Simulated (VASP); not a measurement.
# ZnSe in VASP: further runs

ZnSe is run at these levels: PBE+D3(BJ); tasks: single point.

Program: VASP 6.6.1. These are calculated values, not measurements. Logs are shortened: lines on timing, memory, paths and dates and some standing lists are left out, and cuts for length are marked.

### 1 The cell of the first run

The cell holds a slab with vacuum, 2 atoms: a = 3.876 Å, b = 3.876 Å, c = 28.000 Å, α = 90.00°, β = 90.00°, γ = 120.00°.

### 2 Single point, PBE+D3(BJ)

The input, INCAR:

```
SYSTEM = ZnSe
  PREC = Accurate
  ENCUT = 400
  EDIFF = 1E-6
  ISMEAR = 0
  SIGMA = 0.02
  LREAL = .FALSE.
  LASPH = .TRUE.
  NELM = 120
  ALGO = Normal
  ISIF = 2
  LWAVE = .FALSE.
  LCHARG = .FALSE.
  LDIPOL = .TRUE.
  IDIPOL = 3
  DIPOL = 0.5 0.5 0.500
  GGA = PE
  IVDW = 12
  NBANDS = 16
  GGA_COMPAT = .FALSE.
  NELMDL = -8
```

The input, KPOINTS:

```
regular mesh
0
G
  9 9 1
  0 0 0
```

The input, POSCAR:

```
ZnSe
1.0
    3.8760000000      0.0000000000      0.0000000000
   -1.9380000000      3.3567144651      0.0000000000
    0.0000000000      0.0000000000     28.0000000000
Zn Se
1 1
Direct
    0.3333333333      0.6666666667      0.5000000000
    0.6666666667      0.3333333333      0.5000000000
```

Potentials or basis: VASP PAW PBE potentials, release 64 (Zn, Se).

Launch:

```sh
cat potpaw_PBE.64/Zn/POTCAR potpaw_PBE.64/Se/POTCAR > POTCAR
mpirun -np 1 vasp_std > vasp.out
```

OUTCAR:

```text
SYSTEM = ZnSe
   PREC = Accurate
   ENCUT = 400
   EDIFF = 1E-6
   ISMEAR = 0
   LREAL = .FALSE.
   LASPH = .TRUE.
   NELM = 120
   ISIF = 2
   GGA = PE
   IVDW = 12
   NELMDL = -8
 IVDW          = 12

 ion  position               nearest neighbor table
   1  0.333  0.667  0.500-   2 2.24   2 2.24   2 2.24
   2  0.667  0.333  0.500-   1 2.24   1 2.24   1 2.24

  LATTYP: Found a hexagonal cell.
 ALAT       =     3.8760000000
 C/A-ratio  =     7.2239422085

  Lattice vectors:

 A1 = (   3.8760000000,   0.0000000000,   0.0000000000)
 A2 = (  -1.9380000000,   3.3567144651,   0.0000000000)
 A3 = (   0.0000000000,   0.0000000000,  28.0000000000)

Analysis of symmetry for initial positions (statically):
=====================================================================
 Subroutine PRICEL returns:
 Original cell was already a primitive cell.

 Routine SETGRP: Setting up the symmetry group for a
 hexagonal supercell.

 Subroutine GETGRP returns: Found 12 space group operations
 (whereof 12 operations were pure point group operations)
 out of a pool of 24 trial point group operations.

The static configuration has the point symmetry D_3h.

Analysis of symmetry for dynamics (positions and initial velocities):
=====================================================================
 Subroutine PRICEL returns:
 Original cell was already a primitive cell.

 Routine SETGRP: Setting up the symmetry group for a
 hexagonal supercell.

 Subroutine GETGRP returns: Found 12 space group operations
 (whereof 12 operations were pure point group operations)
 out of a pool of 24 trial point group operations.

The dynamic configuration has the point symmetry D_3h.

 Subroutine INISYM returns: Found 12 space group operations
 (whereof 12 operations are pure point group operations),
 and found     1 'primitive' translations

----------------------------------------------------------------------------------------

                                     Primitive cell

  volume of cell :     364.2975

  direct lattice vectors                    reciprocal lattice vectors
     3.876000000  0.000000000  0.000000000     0.257997936  0.148955178  0.000000000
    -1.938000000  3.356714465  0.000000000     0.000000000  0.297910356  0.000000000
     0.000000000  0.000000000 28.000000000     0.000000000  0.000000000  0.035714286

  length of vectors
     3.876000000  3.876000000 28.000000000     0.297910356  0.297910356  0.035714286

  position of ions in fractional coordinates (direct lattice)
     0.333333333  0.666666667  0.500000000
     0.666666667  0.333333333  0.500000000

  ion indices of the primitive-cell ions
   primitive index   ion index
                 1           1
                 2           2

----------------------------------------------------------------------------------------

 KPOINTS: regular mesh

Automatic generation of k-mesh.
 Grid dimensions read from file:
 generate k-points for:    9    9    1

 Generating k-lattice:

  Cartesian coordinates                     Fractional coordinates (reciprocal lattice)
     0.028666437  0.016550575  0.000000000     0.111111111 -0.000000000  0.000000000
     0.000000000  0.033101151  0.000000000     0.000000000  0.111111111  0.000000000
     0.000000000  0.000000000  0.035714286     0.000000000  0.000000000  1.000000000

  Length of vectors
     0.033101151  0.033101151  0.035714286

  Shift w.r.t. Gamma in fractional coordinates (k-lattice)
     0.000000000  0.000000000  0.000000000

 Subroutine IBZKPT returns following result:
 ===========================================

 Found     12 irreducible k-points:

 Following reciprocal coordinates:
            Coordinates               Weight
  0.000000  0.000000  0.000000      1.000000
  0.111111  0.000000  0.000000      6.000000
  0.222222  0.000000  0.000000      6.000000
  0.333333  0.000000  0.000000      6.000000
  0.444444  0.000000  0.000000      6.000000
  0.111111  0.111111  0.000000      6.000000
  0.222222  0.111111  0.000000     12.000000
  0.333333  0.111111  0.000000     12.000000
  0.444444  0.111111  0.000000      6.000000
  0.222222  0.222222  0.000000      6.000000
  0.333333  0.222222  0.000000     12.000000
  0.333333  0.333333  0.000000      2.000000
   k-points           NKPTS =     12   k-points in BZ     NKDIM =     12   number of bands    NBANDS=     16
   number of dos      NEDOS =    301   number of ions     NIONS =      2
   total plane-waves  NPLWV = 150528
   dimension x,y,z NGX =    28 NGY =   28 NGZ =  192
   dimension x,y,z NGXF=    56 NGYF=   56 NGZF=  384
   ions per type =               1   1
   NGX,Y,Z   is equivalent  to a cutoff of  12.01, 12.01, 11.40 a.u.
   NGXF,Y,Z  is equivalent  to a cutoff of  24.02, 24.02, 22.80 a.u.
 SYSTEM =  ZnSe
   PREC   = accura    normal or accurate (medium, high low for compatibility)
   ISTART =      0    job   : 0-new  1-cont  2-samecut
   ICHARG =      2    charge: 1-file 2-atom 10-const
   ISPIN  =      1    spin polarized calculation?
   LNONCOLLINEAR =      F non collinear calculations
   LSORBIT =      F    spin-orbit coupling
   LASPH  =      T    aspherical Exc in radial PAW
   ENCUT  =  400.0 eV  29.40 Ry    5.42 a.u.   6.32  6.32 45.66*2*pi/ulx,y,z
   NELM   =    120;   NELMIN=  2; NELMDL= -8     # of ELM steps
   EDIFF  = 0.1E-05   stopping-criterion for ELM
   LREAL  =      F    real-space projection
   EDIFFG = 0.1E-04   stopping-criterion for IOM
   NSW    =      0    number of steps for IOM
   IBRION =     -1    ionic relax: 0-MD 1-quasi-New 2-CG
   NFREE  =      0    steps in history (QN), initial steepest desc. (CG)
   ISIF   =      2    stress and relaxation
   ISYM   =      2    0-nonsym 1-usesym 2-fastsym
   POTIM  = 0.5000    time-step for ionic-motion
   TEBEG  =    0.0;   TEEND  =   0.0 temperature during run
   PSTRESS=    0.0 pullay stress
   NELECT =      18.0000    total number of electrons
   NUPDOWN=      -1.0000    fix difference up-down
   EMIN   =  10.00;   EMAX   =-10.00  energy-range for DOS
   EFERMI =   0.00;   METHOD = LEGACY
   ISMEAR =     0;   SIGMA  =   0.02  broadening in eV -4-tet -1-fermi 0-gaus
   EFERMI_NEDOS =   21; number of points for ismear=-14 and -15
   IALGO  =     38    algorithm
   IMIX   =      4    mixing-type and parameters
     AMIX     =   0.40;   BMIX     =  1.00
     AMIX_MAG =   1.60;   BMIX_MAG =  1.00
  volume/ion in A,a.u.               =     182.15      1229.20
  Fermi-wavevector in a.u.,A,eV,Ry     =   0.600731  1.135218  4.910045  0.360878
  Thomas-Fermi vector in A             =   1.652700
   LORBIT       =      0    0 simple, 1 ext, 2 COOP (PROOUT), +10 PAW based schemes
   GGA     = PE    functional components
   LHFCALC =     F    Hartree Fock is set to
   AEXX    =    0.0000 exact exchange contribution
   IVDW    =    12    specifies the selected vdW correction
   LEPSILON=     F    determine dielectric tensor
   LRPA    =     F    only Hartree local field effects (RPA)
 non-spin polarized calculation
 Gauss-broadening in eV      SIGMA  =   0.02
  energy-cutoff  :      400.00
  volume of cell :      364.30
 maximum number of plane-waves:      6645
 NGX is ok and might be reduce to    28
   NGX = 13   NGY = 13   NGZ = 91

 number of electron      18.0000016 magnetization

 dipolmoment           0.000000      0.000000      0.000000 electrons x Angstroem

 Free energy of the ion-electron system (eV)
  ---------------------------------------------------
  ext. energy  EPLUGINS =         0.00000000
  ---------------------------------------------------
  free energy    TOTEN  =        -5.28127897 eV

  energy without entropy =       -5.28127897  energy(sigma->0) =       -5.28127897

 E-fermi :  -4.6915     XC(G=0):  -1.5356

 val. band max:       -4.7809718894   @ k =   0.0000   0.0000   0.0000
 cond. band min:      -2.3670258207   @ k =   0.0000   0.0000   0.0000
 fundamental gap:      2.4139460687
 Fermi energy:        -4.6914833627

 k-point     1 :       0.0000    0.0000    0.0000
  band No.  band energies     occupation
      1     -17.8449      2.00000
      2     -11.7396      2.00000
      3     -11.7396      2.00000
      4     -11.0475      2.00000
      5     -11.0475      2.00000
      6     -10.9092      2.00000
[... 8 lines left out ...]
     15       1.6112      0.00000
     16       1.9454      0.00000

 k-point     2 :       0.1111    0.0000    0.0000
  band No.  band energies     occupation
      1     -17.7635      2.00000
      2     -11.7410      2.00000
      3     -11.7015      2.00000
      4     -11.0691      2.00000
      5     -11.0495      2.00000
      6     -10.9057      2.00000
[... 8 lines left out ...]
     15       1.7213      0.00000
     16       1.8440      0.00000

 k-point     3 :       0.2222    0.0000    0.0000
  band No.  band energies     occupation
      1     -17.5451      2.00000
      2     -11.7249      2.00000
      3     -11.5993      2.00000
      4     -11.1202      2.00000
      5     -11.0544      2.00000
      6     -10.8986      2.00000
[... 8 lines left out ...]
     15       2.1438      0.00000
     16       2.2742      0.00000

 k-point     4 :       0.3333    0.0000    0.0000
  band No.  band energies     occupation
      1     -17.2703      2.00000
      2     -11.6441      2.00000
      3     -11.4713      2.00000
      4     -11.1731      2.00000
      5     -11.0599      2.00000
      6     -10.8973      2.00000
[... 8 lines left out ...]
     15       2.8543      0.00000
     16       3.0103      0.00000
[... 96 lines left out ...]
 k-point    10 :       0.2222    0.2222    0.0000
  band No.  band energies     occupation
      1     -17.1434      2.00000
      2     -11.6208      2.00000
      3     -11.3671      2.00000
      4     -11.1833      2.00000
      5     -11.0740      2.00000
      6     -10.8695      2.00000
[... 8 lines left out ...]
     15       2.8964      0.00000
     16       3.2194      0.00000

 k-point    11 :       0.3333    0.2222    0.0000
  band No.  band energies     occupation
      1     -16.9889      2.00000
      2     -11.5172      2.00000
      3     -11.2934      2.00000
      4     -11.2002      2.00000
      5     -11.0837      2.00000
      6     -10.7940      2.00000
[... 8 lines left out ...]
     15       3.9735      0.00000
     16       4.0241      0.00000

 k-point    12 :       0.3333    0.3333    0.0000
  band No.  band energies     occupation
      1     -16.9353      2.00000
      2     -11.4754      2.00000
      3     -11.2929      2.00000
      4     -11.2009      2.00000
      5     -11.0920      2.00000
      6     -10.7025      2.00000
[... 8 lines left out ...]
     15       4.8104      0.00000
     16       4.9151      0.00000

------------------------ aborting loop because EDIFF is reached ----------------------------------------

 vacuum level on the upper side and lower side of the slab       (xc-potential included)        -0.006        -0.006

 Edisp (eV)   -0.30486

 E8    (eV) :    -0.1372

  FORCE on cell =-STRESS in cart. coord.  units (eV):
  Direction    XX          YY          ZZ          XY          YZ          ZX
  --------------------------------------------------------------------------------------
  -------------------------------------------------------------------------------------
  Total       4.50416     4.50416    -0.06802     0.00000    -0.00000    -0.00000
  in kB      19.80927    19.80927    -0.29915     0.00000    -0.00000    -0.00000
  external pressure =       13.11 kB  Pullay stress =        0.00 kB

 VOLUME and BASIS-vectors are now :
 -----------------------------------------------------------------------------
  energy-cutoff  :      400.00
  volume of cell :      364.30
      direct lattice vectors                 reciprocal lattice vectors
     3.876000000  0.000000000  0.000000000     0.257997936  0.148955178  0.000000000
    -1.938000000  3.356714465  0.000000000     0.000000000  0.297910356  0.000000000
     0.000000000  0.000000000 28.000000000     0.000000000  0.000000000  0.035714286

 POSITION                                       TOTAL-FORCE (eV/Angst)
 -----------------------------------------------------------------------------------
     -0.00000      2.23781     14.00000         0.000000      0.000000      0.000000
      1.93800      1.11890     14.00000        -0.000000      0.000000      0.000000
 -----------------------------------------------------------------------------------
    total drift:                               -0.000005      0.000003     -0.000000

  FREE ENERGIE OF THE ION-ELECTRON SYSTEM (eV)
  ---------------------------------------------------
  free  energy   TOTEN  =        -5.5861381690 eV

  energy  without entropy=       -5.5861381690  energy(sigma->0) =       -5.58613817

 vacuum level on the upper side and lower side of the slab         0.857         0.857
```

Wall time 1.8 min (1 thread of Intel Xeon (Emerald Rapids), shared host); peak memory 0.38 GiB.

Results:

- Free energy: -5.5861 eV
- Band gap on the k mesh: 2.41 eV
- Dispersion energy per atom: -0.152 eV

(Part 1 of 2 ends here.)
